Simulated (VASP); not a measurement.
# ZrNbTe2Se2 in VASP: single point with PBE+D3(BJ)

Aim: the single point of ZrNbTe2Se2 with PBE+D3(BJ).

Everything below comes from runs of VASP 6.6.1. Logs are shortened: lines on timing, memory, paths and dates and some standing lists are left out, and cuts for length are marked.

**1. The cell of the first run**

The cell holds a slab with vacuum, 6 atoms: a = 3.674 Å, b = 3.674 Å, c = 24.440 Å, α = 90.00°, β = 90.00°, γ = 120.00°.

**2. Single point, PBE+D3(BJ) (layers slid over each other)**

The input, INCAR:

```
SYSTEM = ZrNbTe2Se2
ALGO = Normal ; DIPOL = 0.5 0.5 0.392
EDIFF = 1E-6 ; ENCUT = 400
GGA = PE ; GGA_COMPAT = .False.
IDIPOL = 3 ; ISIF = 2
ISMEAR = 0 ; IVDW = 12
LASPH = .True. ; LCHARG = .True.
LDIPOL = .True. ; LELF = .True.
LREAL = .False. ; LVACPOTAV = .True.
LVHAR = .True. ; LWAVE = .False.
NBANDS = 34 ; NELM = 120
NELMDL = -8 ; PREC = Accurate
SIGMA = 0.1
```

The input, KPOINTS:

```
k-points
0
Gamma
  9 9 1
  0 0 0
```

The input, POSCAR:

```
ZrNbTe2Se2
1.0
    3.6744287316      0.0000000000      0.0000000000
   -1.8372143658      3.1821486259      0.0000000000
    0.0000000000      0.0000000000     24.4404067438
Zr Se Nb Te
1 2 1 2
Direct
    0.0000000000      0.0000000000      0.2493331242
    0.3333333333      0.6666666667      0.3145449263
    0.6666666667      0.3333333333      0.1841213220
   -0.1111111111      0.1111111111      0.5341157567
    0.2222222222      0.7777777778      0.6108902728
    0.5555555556      0.4444444444      0.4573412405
```

Potentials or basis: VASP PAW PBE potentials, release 64 (Zr_sv, Se, Nb_sv, Te).

Run with:

```bash
$ cat potpaw_PBE.64/Zr_sv/POTCAR potpaw_PBE.64/Se/POTCAR potpaw_PBE.64/Nb_sv/POTCAR potpaw_PBE.64/Te/POTCAR > POTCAR
$ mpirun -np 1 vasp_std > vasp.out
```

OUTCAR:

```text
SYSTEM = ZrNbTe2Se2
   EDIFF = 1E-6
   ENCUT = 400
   GGA = PE
   ISIF = 2
   ISMEAR = 0
   IVDW = 12
   LASPH = .True.
   LREAL = .False.
   NELM = 120
   NELMDL = -8
   PREC = Accurate
 IVDW          = 12

 ion  position               nearest neighbor table
   1  0.000  0.000  0.249-   2 2.65   2 2.65   2 2.65   3 2.65   3 2.65   3 2.65
   2  0.333  0.667  0.315-   1 2.65   1 2.65   1 2.65
   3  0.667  0.333  0.184-   1 2.65   1 2.65   1 2.65
   4  0.889  0.111  0.534-   5 2.83   5 2.83   5 2.83   6 2.83   6 2.83   6 2.83
   5  0.222  0.778  0.611-   4 2.83   4 2.83   4 2.83
   6  0.556  0.444  0.457-   4 2.83   4 2.83   4 2.83

  LATTYP: Found a hexagonal cell.
 ALAT       =     3.6744287316
 C/A-ratio  =     6.6514847692

  Lattice vectors:

 A1 = (   3.6744287316,   0.0000000000,   0.0000000000)
 A2 = (  -1.8372143658,   3.1821486259,   0.0000000000)
 A3 = (   0.0000000000,   0.0000000000,  24.4404067438)

Analysis of symmetry for initial positions (statically):
=====================================================================
 Subroutine PRICEL returns:
 Original cell was already a primitive cell.

 Routine SETGRP: Setting up the symmetry group for a
 hexagonal supercell.

 Subroutine GETGRP returns: Found  2 space group operations
 (whereof  2 operations were pure point group operations)
 out of a pool of 24 trial point group operations.

The static configuration has the point symmetry C_1h.

Analysis of symmetry for dynamics (positions and initial velocities):
=====================================================================
 Subroutine PRICEL returns:
 Original cell was already a primitive cell.

 Routine SETGRP: Setting up the symmetry group for a
 hexagonal supercell.

 Subroutine GETGRP returns: Found  2 space group operations
 (whereof  2 operations were pure point group operations)
 out of a pool of 24 trial point group operations.

The dynamic configuration has the point symmetry C_1h.

 Subroutine INISYM returns: Found  2 space group operations
 (whereof  2 operations are pure point group operations),
 and found     1 'primitive' translations

----------------------------------------------------------------------------------------

                                     Primitive cell

  volume of cell :     285.7714

  direct lattice vectors                    reciprocal lattice vectors
     3.674428732  0.000000000  0.000000000     0.272151149  0.157126539  0.000000000
    -1.837214366  3.182148626  0.000000000     0.000000000  0.314253078  0.000000000
     0.000000000  0.000000000 24.440406744     0.000000000  0.000000000  0.040915849

  length of vectors
     3.674428732  3.674428732 24.440406744     0.314253078  0.314253078  0.040915849

  position of ions in fractional coordinates (direct lattice)
     0.000000000  0.000000000  0.249333124
     0.333333333  0.666666667  0.314544926
     0.666666667  0.333333333  0.184121322
     0.888888889  0.111111111  0.534115757
     0.222222222  0.777777778  0.610890273
     0.555555556  0.444444444  0.457341240

  ion indices of the primitive-cell ions
   primitive index   ion index
                 1           1
                 2           2
                 3           3
                 4           4
                 5           5
                 6           6

----------------------------------------------------------------------------------------

 KPOINTS: k-points

Automatic generation of k-mesh.
 Grid dimensions read from file:
 generate k-points for:    9    9    1

 Generating k-lattice:

  Cartesian coordinates                     Fractional coordinates (reciprocal lattice)
     0.030239017  0.017458504  0.000000000     0.111111111  0.000000000  0.000000000
     0.000000000  0.034917009  0.000000000     0.000000000  0.111111111  0.000000000
     0.000000000  0.000000000  0.040915849     0.000000000  0.000000000  1.000000000

  Length of vectors
     0.034917009  0.034917009  0.040915849

  Shift w.r.t. Gamma in fractional coordinates (k-lattice)
     0.000000000  0.000000000  0.000000000

 Subroutine IBZKPT returns following result:
 ===========================================

 Found     25 irreducible k-points:

 Following reciprocal coordinates:
            Coordinates               Weight
  0.000000  0.000000  0.000000      1.000000
  0.111111  0.000000  0.000000      4.000000
 -0.111111  0.111111  0.000000      2.000000
  0.222222  0.000000  0.000000      4.000000
 -0.222222  0.222222  0.000000      2.000000
  0.333333  0.000000  0.000000      4.000000
[... 16 lines left out ...]
 -0.222222 -0.444444  0.000000      4.000000
  0.444444  0.333333  0.000000      4.000000
   k-points           NKPTS =     25   k-points in BZ     NKDIM =     25   number of bands    NBANDS=     34
   number of dos      NEDOS =    301   number of ions     NIONS =      6
   total plane-waves  NPLWV =  92160
   dimension x,y,z NGX =    24 NGY =   24 NGZ =  160
   dimension x,y,z NGXF=    48 NGYF=   48 NGZF=  320
   ions per type =               1   2   1   2
   NGX,Y,Z   is equivalent  to a cutoff of  10.86, 10.86, 10.88 a.u.
   NGXF,Y,Z  is equivalent  to a cutoff of  21.72, 21.72, 21.77 a.u.
 SYSTEM =  ZrNbTe2Se2
   PREC   = accura    normal or accurate (medium, high low for compatibility)
   ISTART =      0    job   : 0-new  1-cont  2-samecut
   ICHARG =      2    charge: 1-file 2-atom 10-const
   ISPIN  =      1    spin polarized calculation?
   LNONCOLLINEAR =      F non collinear calculations
   LSORBIT =      F    spin-orbit coupling
   LASPH  =      T    aspherical Exc in radial PAW
   ENCUT  =  400.0 eV  29.40 Ry    5.42 a.u.   5.99  5.99 39.86*2*pi/ulx,y,z
   NELM   =    120;   NELMIN=  2; NELMDL= -8     # of ELM steps
   EDIFF  = 0.1E-05   stopping-criterion for ELM
   LREAL  =      F    real-space projection
   EDIFFG = 0.1E-04   stopping-criterion for IOM
   NSW    =      0    number of steps for IOM
   IBRION =     -1    ionic relax: 0-MD 1-quasi-New 2-CG
   NFREE  =      0    steps in history (QN), initial steepest desc. (CG)
   ISIF   =      2    stress and relaxation
   ISYM   =      2    0-nonsym 1-usesym 2-fastsym
   POTIM  = 0.5000    time-step for ionic-motion
   TEBEG  =    0.0;   TEEND  =   0.0 temperature during run
   PSTRESS=    0.0 pullay stress
   NELECT =      49.0000    total number of electrons
   NUPDOWN=      -1.0000    fix difference up-down
   EMIN   =  10.00;   EMAX   =-10.00  energy-range for DOS
   EFERMI =   0.00;   METHOD = LEGACY
   ISMEAR =     0;   SIGMA  =   0.10  broadening in eV -4-tet -1-fermi 0-gaus
   EFERMI_NEDOS =   21; number of points for ismear=-14 and -15
   IALGO  =     38    algorithm
   IMIX   =      4    mixing-type and parameters
     AMIX     =   0.40;   BMIX     =  1.00
     AMIX_MAG =   1.60;   BMIX_MAG =  1.00
  volume/ion in A,a.u.               =      47.63       321.41
  Fermi-wavevector in a.u.,A,eV,Ry     =   0.909496  1.718698 11.254499  0.827182
  Thomas-Fermi vector in A             =   2.033547
   LORBIT       =      0    0 simple, 1 ext, 2 COOP (PROOUT), +10 PAW based schemes
   GGA     = PE    functional components
   LHFCALC =     F    Hartree Fock is set to
   AEXX    =    0.0000 exact exchange contribution
   IVDW    =    12    specifies the selected vdW correction
   LEPSILON=     F    determine dielectric tensor
   LRPA    =     F    only Hartree local field effects (RPA)
 non-spin polarized calculation
 Gauss-broadening in eV      SIGMA  =   0.10
  energy-cutoff  :      400.00
  volume of cell :      285.77
 maximum number of plane-waves:      5262
   NGX = 11   NGY = 11   NGZ = 79

 dipolmoment           0.000000      0.000000      0.511351 electrons x Angstroem

 number of electron      48.9999993 magnetization

 dipolmoment           0.000000      0.000000     -0.039930 electrons x Angstroem

 Free energy of the ion-electron system (eV)
  ---------------------------------------------------
  ext. energy  EPLUGINS =         0.00000000
  ---------------------------------------------------
  free energy    TOTEN  =       -37.24551429 eV

  energy without entropy =      -37.21689035  energy(sigma->0) =      -37.23120232

 E-fermi :   1.2114     XC(G=0):  -5.8557

 val. band max:        1.2079253742   @ k =   0.1111   0.1111   0.0000
 cond. band min:       1.2179753871   @ k =  -0.4444   0.3333   0.0000
 fundamental gap:      0.0100500129
 Fermi energy:         1.2113758079

 k-point     1 :       0.0000    0.0000    0.0000
  band No.  band energies     occupation
      1     -54.1667      2.00000
      2     -48.2970      2.00000
      3     -30.2082      2.00000
      4     -30.2075      2.00000
      5     -30.1700      2.00000
      6     -26.3864      2.00000
[... 26 lines left out ...]
     33       5.2294      0.00000
     34       5.6208      0.00000

 k-point     2 :       0.1111    0.0000    0.0000
  band No.  band energies     occupation
      1     -54.1656      2.00000
      2     -48.2948      2.00000
      3     -30.2229      2.00000
      4     -30.2115      2.00000
      5     -30.1665      2.00000
      6     -26.3789      2.00000
[... 26 lines left out ...]
     33       4.9605      0.00000
     34       5.4770      0.00000

 k-point     3 :      -0.1111    0.1111    0.0000
  band No.  band energies     occupation
      1     -54.1656      2.00000
      2     -48.2948      2.00000
      3     -30.2234      2.00000
      4     -30.2110      2.00000
      5     -30.1666      2.00000
      6     -26.3789      2.00000
[... 26 lines left out ...]
     33       4.9535      0.00000
     34       5.4765      0.00000
[... 704 lines left out ...]
 k-point    23 :      -0.2222   -0.4444    0.0000
  band No.  band energies     occupation
      1     -54.1568      2.00000
      2     -48.2767      2.00000
      3     -30.3165      2.00000
      4     -30.2688      2.00000
      5     -30.1389      2.00000
      6     -26.4598      2.00000
[... 26 lines left out ...]
     33       5.1519      0.00000
     34       6.0228      0.00000

 k-point    24 :       0.4444    0.3333    0.0000
  band No.  band energies     occupation
      1     -54.1568      2.00000
      2     -48.2767      2.00000
      3     -30.3168      2.00000
      4     -30.2685      2.00000
      5     -30.1389      2.00000
      6     -26.4582      2.00000
[... 26 lines left out ...]
     33       5.0685      0.00000
     34       6.1814      0.00000

 [... further k-points ...]

------------------------ aborting loop because EDIFF is reached ----------------------------------------

 Edisp (eV)   -2.30468

 E8    (eV) :    -1.0896

  FORCE on cell =-STRESS in cart. coord.  units (eV):
  Direction    XX          YY          ZZ          XY          YZ          ZX
  --------------------------------------------------------------------------------------
  -------------------------------------------------------------------------------------
  Total       0.00813    -0.03497    -0.78949    -0.03732    -0.10163     0.17604
  in kB       0.04556    -0.19605    -4.42626    -0.20924    -0.56981     0.98694
  external pressure =       -1.53 kB  Pullay stress =        0.00 kB

 VOLUME and BASIS-vectors are now :
 -----------------------------------------------------------------------------
  energy-cutoff  :      400.00
  volume of cell :      285.77
      direct lattice vectors                 reciprocal lattice vectors
     3.674428732  0.000000000  0.000000000     0.272151149  0.157126539  0.000000000
    -1.837214366  3.182148626  0.000000000     0.000000000  0.314253078  0.000000000
     0.000000000  0.000000000 24.440406744     0.000000000  0.000000000  0.040915849

 POSITION                                       TOTAL-FORCE (eV/Angst)
 -----------------------------------------------------------------------------------
      0.00000      0.00000      6.09380        -0.000438      0.000253     -0.003077
     -0.00000      2.12143      7.68761        -0.034105      0.019691      0.538033
      1.83721      1.06072      4.50000        -0.005571      0.003216     -0.406771
      3.06202      0.35357     13.05401         0.016591     -0.009579     -0.070111
     -0.61240      2.47500     14.93041        -0.004020      0.002321     -0.362325
      1.22481      1.41429     11.17761         0.027544     -0.015902      0.304250
 -----------------------------------------------------------------------------------
    total drift:                               -0.000172      0.000100     -0.000045

  FREE ENERGIE OF THE ION-ELECTRON SYSTEM (eV)
  ---------------------------------------------------
  free  energy   TOTEN  =       -39.5501988245 eV

  energy  without entropy=      -39.5215748847  energy(sigma->0) =      -39.53588685

 vacuum level on the upper side and lower side of the slab         5.799         6.417
```

It used 490 s of CPU time on 1 thread of Intel Xeon 8481C, on a shared host.

Results:

| Property | Result |
| --- | --- |
| Free energy | -39.5502 eV |
| Largest force | 0.539 eV/Å |
| Band gap on the k mesh | zero (an odd number of electrons rules out a gap without spin polarisation) |
| Dispersion energy per atom | -0.384 eV |

Forces on the atoms (eV/Å):
```
Zr   0.000  0.000 -0.003
Se  -0.034  0.020  0.538
Se  -0.006  0.003 -0.407
Nb   0.017 -0.010 -0.070
Te  -0.004  0.002 -0.362
Te   0.028 -0.016  0.304
```

Caveat: the cell differs from its parent crystal (layers slid over each other); spin-orbit coupling is left out, which moves the levels of the heavy elements; an odd number of electrons without spin polarisation forces a metal; a magnetic or distorted state may lie lower.
